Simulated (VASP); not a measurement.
Write the native input for VASP 6.6.1 that does the following.

- Task: single point
- Functional: PBE
- Potentials or basis: VASP PAW PBE potentials, release 64 (B, Ru_pv)
- Cutoff: 500 eV
- k mesh: 5 × 5 × 5
- Occupations: gaussian, width 0.2 eV
- Spin: no spin polarisation
- Dipole correction: no
- Further INCAR settings: ALGO = Normal; EDIFF = 1e-06; NBANDS = 32

The structure of B2Ru3 lies in POSCAR:

```
B2Ru3
1.0
    2.4650035836      1.4231704840      3.3593975895
   -2.4650035836      1.4231704840      3.3593975895
    0.0000000000     -2.8463409636      3.3593975914
B Ru
2 3
Direct
    0.0000000000      0.0000000000      0.0000000000
    0.5000000000      0.5000000000      0.5000000000
    0.0000000000      0.0000000000      0.5000000000
    0.5000000000      0.0000000000      0.0000000000
    0.0000000000      0.5000000000      0.0000000000
```

The cell was generated, and may not be a known phase.

These files were run (other wordings do the same):

INCAR

```
SYSTEM = B2Ru3
ALGO = Normal ; EDIFF = 1E-6
ENCUT = 500 ; GGA = PE
GGA_COMPAT = .FALSE. ; ISIF = 2
ISMEAR = 0 ; LASPH = .TRUE.
LCHARG = .TRUE. ; LELF = .TRUE.
LREAL = .FALSE. ; LVHAR = .TRUE.
LWAVE = .FALSE. ; NBANDS = 32
NELM = 120 ; PREC = Accurate
SIGMA = 0.2
```

KPOINTS

```
k-points
0
G
  5 5 5
  0 0 0
```

Potentials or basis: VASP PAW PBE potentials, release 64 (B, Ru_pv).

Run with:

```console
$ cat potpaw_PBE.64/B/POTCAR potpaw_PBE.64/Ru_pv/POTCAR > POTCAR
$ mpirun -np 1 vasp_std > vasp.out
```

It gave:

```yaml
Pressure: 0.1 GPa
Band_gap_on_the_k_mesh: zero (bands 24 and 25 overlap by 0.60 eV)
```

Wall time 56 s on 1 thread of Intel Xeon 8259CL, on a shared host, peak memory 0.19 GiB.
